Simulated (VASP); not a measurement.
# MoSeS in VASP: single point with PBEsol+D3(BJ)

Aim: the single point of MoSeS with PBEsol+D3(BJ).

Everything below comes from runs of VASP 6.6.1. Logs are shortened: lines on timing, memory, paths and dates and some standing lists are left out, and cuts for length are marked.

## (1) The cell of the first run

The cell holds a slab with vacuum, 3 atoms: a = 3.225 Å, b = 3.225 Å, c = 24.520 Å, α = 90.00°, β = 90.00°, γ = 120.00°.

## (2) Single point, PBEsol+D3(BJ)

Input file INCAR:

```
  PREC = Accurate
  ENCUT = 400
  EDIFF = 1E-6
  ISMEAR = 0
  SIGMA = 0.04
  LREAL = False
  LASPH = True
  NELM = 120
  ALGO = Normal
  ISIF = 2
  LWAVE = False
  LCHARG = False
  LDIPOL = True
  IDIPOL = 3
  DIPOL = 0.5 0.5 0.628
  GGA = PS
  IVDW = 12
  NBANDS = 20
  GGA_COMPAT = False
  NELMDL = -8
```

Input file KPOINTS:

```
regular mesh
0
Gamma
  12 12 1
```

Input file POSCAR:

```
MoSeS
1.0
    3.2249215718      0.0000000000      0.0000000000
   -1.6124607859      2.7928640064      0.0000000000
    0.0000000000      0.0000000000     24.5200000000
S Mo Se
1 1 1
Direct
    0.6666666667      0.3333333333      0.5645610036
    0.3333333333      0.6666666667      0.6260063466
    0.6666666667      0.3333333333      0.6948107484
```

Potentials or basis: VASP PAW PBE potentials, release 64 (S, Mo_sv, Se).

Run with:

```console
> cat potpaw_PBE.64/S/POTCAR potpaw_PBE.64/Mo_sv/POTCAR potpaw_PBE.64/Se/POTCAR > POTCAR
> mpirun -np 1 vasp_std > vasp.out
```

OUTCAR:

```text
PREC = Accurate
   ENCUT = 400
   EDIFF = 1E-6
   ISMEAR = 0
   LREAL = False
   LASPH = True
   NELM = 120
   ISIF = 2
   GGA = PS
   IVDW = 12
   NELMDL = -8
 IVDW          = 12

 ion  position               nearest neighbor table
   1  0.667  0.333  0.565-   2 2.40   2 2.40   2 2.40
   2  0.333  0.667  0.626-   1 2.40   1 2.40   1 2.40   3 2.51   3 2.51   3 2.51
   3  0.667  0.333  0.695-   2 2.51   2 2.51   2 2.51

  LATTYP: Found a hexagonal cell.
 ALAT       =     3.2249215718
 C/A-ratio  =     7.6032856781

  Lattice vectors:

 A1 = (   3.2249215718,   0.0000000000,   0.0000000000)
 A2 = (  -1.6124607859,   2.7928640064,   0.0000000000)
 A3 = (   0.0000000000,   0.0000000000,  24.5200000000)

Analysis of symmetry for initial positions (statically):
=====================================================================
 Subroutine PRICEL returns:
 Original cell was already a primitive cell.

 Routine SETGRP: Setting up the symmetry group for a
 hexagonal supercell.

 Subroutine GETGRP returns: Found  6 space group operations
 (whereof  6 operations were pure point group operations)
 out of a pool of 24 trial point group operations.

The static configuration has the point symmetry C_3v.

Analysis of symmetry for dynamics (positions and initial velocities):
=====================================================================
 Subroutine PRICEL returns:
 Original cell was already a primitive cell.

 Routine SETGRP: Setting up the symmetry group for a
 hexagonal supercell.

 Subroutine GETGRP returns: Found  6 space group operations
 (whereof  6 operations were pure point group operations)
 out of a pool of 24 trial point group operations.

The dynamic configuration has the point symmetry C_3v.

 Subroutine INISYM returns: Found  6 space group operations
 (whereof  6 operations are pure point group operations),
 and found     1 'primitive' translations

----------------------------------------------------------------------------------------

                                     Primitive cell

  volume of cell :     220.8459

  direct lattice vectors                    reciprocal lattice vectors
     3.224921572  0.000000000  0.000000000     0.310085060  0.179027693  0.000000000
    -1.612460786  2.792864006  0.000000000     0.000000000  0.358055386  0.000000000
     0.000000000  0.000000000 24.520000000     0.000000000  0.000000000  0.040783034

  length of vectors
     3.224921572  3.224921572 24.520000000     0.358055386  0.358055386  0.040783034

  position of ions in fractional coordinates (direct lattice)
     0.666666667  0.333333333  0.564561004
     0.333333333  0.666666667  0.626006347
     0.666666667  0.333333333  0.694810748

  ion indices of the primitive-cell ions
   primitive index   ion index
                 1           1
                 2           2
                 3           3

----------------------------------------------------------------------------------------

 KPOINTS: regular mesh

Automatic generation of k-mesh.
 Grid dimensions read from file:
 generate k-points for:   12   12    1

 Generating k-lattice:

  Cartesian coordinates                     Fractional coordinates (reciprocal lattice)
     0.025840422  0.014918974  0.000000000     0.083333333 -0.000000000  0.000000000
     0.000000000  0.029837949  0.000000000     0.000000000  0.083333333  0.000000000
     0.000000000  0.000000000  0.040783034     0.000000000  0.000000000  1.000000000

  Length of vectors
     0.029837949  0.029837949  0.040783034

  Shift w.r.t. Gamma in fractional coordinates (k-lattice)
     0.000000000  0.000000000  0.000000000

 Subroutine IBZKPT returns following result:
 ===========================================

 Found     19 irreducible k-points:

 Following reciprocal coordinates:
            Coordinates               Weight
  0.000000  0.000000  0.000000      1.000000
  0.083333 -0.000000  0.000000      6.000000
  0.166667  0.000000  0.000000      6.000000
  0.250000 -0.000000  0.000000      6.000000
  0.333333 -0.000000  0.000000      6.000000
  0.416667  0.000000  0.000000      6.000000
[... 11 lines left out ...]
  0.333333  0.250000  0.000000     12.000000
  0.333333  0.333333  0.000000      2.000000
   k-points           NKPTS =     19   k-points in BZ     NKDIM =     19   number of bands    NBANDS=     20
   number of dos      NEDOS =    301   number of ions     NIONS =      3
   total plane-waves  NPLWV =  92160
   dimension x,y,z NGX =    24 NGY =   24 NGZ =  160
   dimension x,y,z NGXF=    48 NGYF=   48 NGZF=  320
   ions per type =               1   1   1
   NGX,Y,Z   is equivalent  to a cutoff of  12.37, 12.37, 10.85 a.u.
   NGXF,Y,Z  is equivalent  to a cutoff of  24.74, 24.74, 21.70 a.u.
 SYSTEM =  unknown system
   PREC   = accura    normal or accurate (medium, high low for compatibility)
   ISTART =      0    job   : 0-new  1-cont  2-samecut
   ICHARG =      2    charge: 1-file 2-atom 10-const
   ISPIN  =      1    spin polarized calculation?
   LNONCOLLINEAR =      F non collinear calculations
   LSORBIT =      F    spin-orbit coupling
   LASPH  =      T    aspherical Exc in radial PAW
   ENCUT  =  400.0 eV  29.40 Ry    5.42 a.u.   5.26  5.26 39.99*2*pi/ulx,y,z
   NELM   =    120;   NELMIN=  2; NELMDL= -8     # of ELM steps
   EDIFF  = 0.1E-05   stopping-criterion for ELM
   LREAL  =      F    real-space projection
   EDIFFG = 0.1E-04   stopping-criterion for IOM
   NSW    =      0    number of steps for IOM
   IBRION =     -1    ionic relax: 0-MD 1-quasi-New 2-CG
   NFREE  =      0    steps in history (QN), initial steepest desc. (CG)
   ISIF   =      2    stress and relaxation
   ISYM   =      2    0-nonsym 1-usesym 2-fastsym
   POTIM  = 0.5000    time-step for ionic-motion
   TEBEG  =    0.0;   TEEND  =   0.0 temperature during run
   PSTRESS=    0.0 pullay stress
   NELECT =      26.0000    total number of electrons
   NUPDOWN=      -1.0000    fix difference up-down
   EMIN   =  10.00;   EMAX   =-10.00  energy-range for DOS
   EFERMI =   0.00;   METHOD = LEGACY
   ISMEAR =     0;   SIGMA  =   0.04  broadening in eV -4-tet -1-fermi 0-gaus
   EFERMI_NEDOS =   21; number of points for ismear=-14 and -15
   IALGO  =     38    algorithm
   IMIX   =      4    mixing-type and parameters
     AMIX     =   0.40;   BMIX     =  1.00
     AMIX_MAG =   1.60;   BMIX_MAG =  1.00
  volume/ion in A,a.u.               =      73.62       496.78
  Fermi-wavevector in a.u.,A,eV,Ry     =   0.802360  1.516241  8.759188  0.643782
  Thomas-Fermi vector in A             =   1.910023
   LORBIT       =      0    0 simple, 1 ext, 2 COOP (PROOUT), +10 PAW based schemes
   GGA     = PS    functional components
   LHFCALC =     F    Hartree Fock is set to
   AEXX    =    0.0000 exact exchange contribution
   IVDW    =    12    specifies the selected vdW correction
   LEPSILON=     F    determine dielectric tensor
   LRPA    =     F    only Hartree local field effects (RPA)
 non-spin polarized calculation
 Gauss-broadening in eV      SIGMA  =   0.04
  energy-cutoff  :      400.00
  volume of cell :      220.85
 maximum number of plane-waves:      4032
 NGX is ok and might be reduce to    24
   NGX = 11   NGY = 11   NGZ = 79

 dipolmoment           0.000000      0.000000      0.000016 electrons x Angstroem

 number of electron      25.9999999 magnetization

 dipolmoment           0.000000      0.000000     -0.035064 electrons x Angstroem

 Free energy of the ion-electron system (eV)
  ---------------------------------------------------
  ext. energy  EPLUGINS =         0.00000000
  ---------------------------------------------------
  free energy    TOTEN  =       -22.47556635 eV

  energy without entropy =      -22.47556635  energy(sigma->0) =      -22.47556635

 E-fermi :  -2.2089     XC(G=0):  -3.2161

 val. band max:       -2.5752780592   @ k =   0.0000   0.0000   0.0000
 cond. band min:      -1.0065690529   @ k =   0.3333   0.3333   0.0000
 fundamental gap:      1.5687090063
 Fermi energy:        -2.2088981052

 k-point     1 :       0.0000    0.0000    0.0000
  band No.  band energies     occupation
      1     -63.2795      2.00000
      2     -37.4853      2.00000
      3     -37.2705      2.00000
      4     -37.2705      2.00000
      5     -16.9254      2.00000
      6     -15.5385      2.00000
[... 12 lines left out ...]
     19       3.0530      0.00000
     20       3.1074      0.00000

 k-point     2 :       0.0833   -0.0000    0.0000
  band No.  band energies     occupation
      1     -63.2773      2.00000
      2     -37.4807      2.00000
      3     -37.2937      2.00000
      4     -37.2758      2.00000
      5     -16.8236      2.00000
      6     -15.4901      2.00000
[... 12 lines left out ...]
     19       3.2416      0.00000
     20       3.2517      0.00000

 k-point     3 :       0.1667    0.0000    0.0000
  band No.  band energies     occupation
      1     -63.2714      2.00000
      2     -37.4681      2.00000
      3     -37.3560      2.00000
      4     -37.2902      2.00000
      5     -16.5326      2.00000
      6     -15.3525      2.00000
[... 12 lines left out ...]
     19       3.6343      0.00000
     20       3.6707      0.00000

 k-point     4 :       0.2500   -0.0000    0.0000
  band No.  band energies     occupation
      1     -63.2633      2.00000
      2     -37.4508      2.00000
      3     -37.4397      2.00000
      4     -37.3095      2.00000
      5     -16.0977      2.00000
      6     -15.1502      2.00000
[... 314 lines left out ...]
 k-point    18 :       0.3333    0.2500    0.0000
  band No.  band energies     occupation
      1     -63.2442      2.00000
      2     -37.5474      2.00000
      3     -37.4441      2.00000
      4     -37.4095      2.00000
      5     -14.8270      2.00000
      6     -14.5433      2.00000
[... 12 lines left out ...]
     19       5.3250      0.00000
     20       6.4715      0.00000

 k-point    19 :       0.3333    0.3333    0.0000
  band No.  band energies     occupation
      1     -63.2431      2.00000
      2     -37.5233      2.00000
      3     -37.4823      2.00000
      4     -37.4072      2.00000
      5     -14.7470      2.00000
      6     -14.4968      2.00000
[... 12 lines left out ...]
     19       4.6112      0.00000
     20       6.8528      0.00000

------------------------ aborting loop because EDIFF is reached ----------------------------------------

 vacuum level on the upper side and lower side of the slab       (xc-potential included)        -0.351         0.335

 Edisp (eV)   -0.78814

 E8    (eV) :    -0.5278

  FORCE on cell =-STRESS in cart. coord.  units (eV):
  Direction    XX          YY          ZZ          XY          YZ          ZX
  --------------------------------------------------------------------------------------
  -------------------------------------------------------------------------------------
  Total      -1.31462    -1.31462     0.15771     0.00000    -0.00000     0.00000
  in kB      -9.53722    -9.53722     1.14413     0.00000    -0.00000     0.00000
  external pressure =       -5.98 kB  Pullay stress =        0.00 kB

 VOLUME and BASIS-vectors are now :
 -----------------------------------------------------------------------------
  energy-cutoff  :      400.00
  volume of cell :      220.85
      direct lattice vectors                 reciprocal lattice vectors
     3.224921572  0.000000000  0.000000000     0.310085060  0.179027693  0.000000000
    -1.612460786  2.792864006  0.000000000     0.000000000  0.358055386  0.000000000
     0.000000000  0.000000000 24.520000000     0.000000000  0.000000000  0.040783034

 POSITION                                       TOTAL-FORCE (eV/Angst)
 -----------------------------------------------------------------------------------
      1.61246      0.93095     13.84304         0.000000     -0.000000     -0.132261
     -0.00000      1.86191     15.34968         0.000000      0.000000      0.087959
      1.61246      0.93095     17.03676        -0.000000     -0.000000      0.044301
 -----------------------------------------------------------------------------------
    total drift:                                0.000000     -0.000000      0.000108

  FREE ENERGIE OF THE ION-ELECTRON SYSTEM (eV)
  ---------------------------------------------------
  free  energy   TOTEN  =       -23.2637060434 eV

  energy  without entropy=      -23.2637060434  energy(sigma->0) =      -23.26370604

 vacuum level on the upper side and lower side of the slab         2.731         3.436
```

Run time: 3.9 min. Hardware: 1 thread of AMD EPYC 7R13, shared host; peak memory 0.27 GiB.

What came out:

- Free energy: -23.2637 eV
- Largest force: 0.132 eV/Å
- Band gap on the k mesh: 1.57 eV (least direct gap 1.62 eV)
- Dispersion energy per atom: -0.263 eV

Forces in eV/Å, atoms in the order of the input:
```
S    0.000  0.000 -0.132
Mo   0.000  0.000  0.088
Se   0.000  0.000  0.044
```

Levels at points of the mesh, in eV from the valence-band top:
| k point | band 11 | band 12 | band 13 | band 14 | band 15 | band 16 |
| --- | --- | --- | --- | --- | --- | --- |
| (0.00, 0.00, 0.00) | -1.26 | -1.26 | 0.00 | 2.89 | 2.89 | 3.26 |
| (0.50, 0.00, 0.00) | -1.88 | -0.77 | -0.66 | 2.13 | 2.56 | 3.75 |

Caveat: the PAW data sets were made with another functional, which shifts forces and pressure a little.
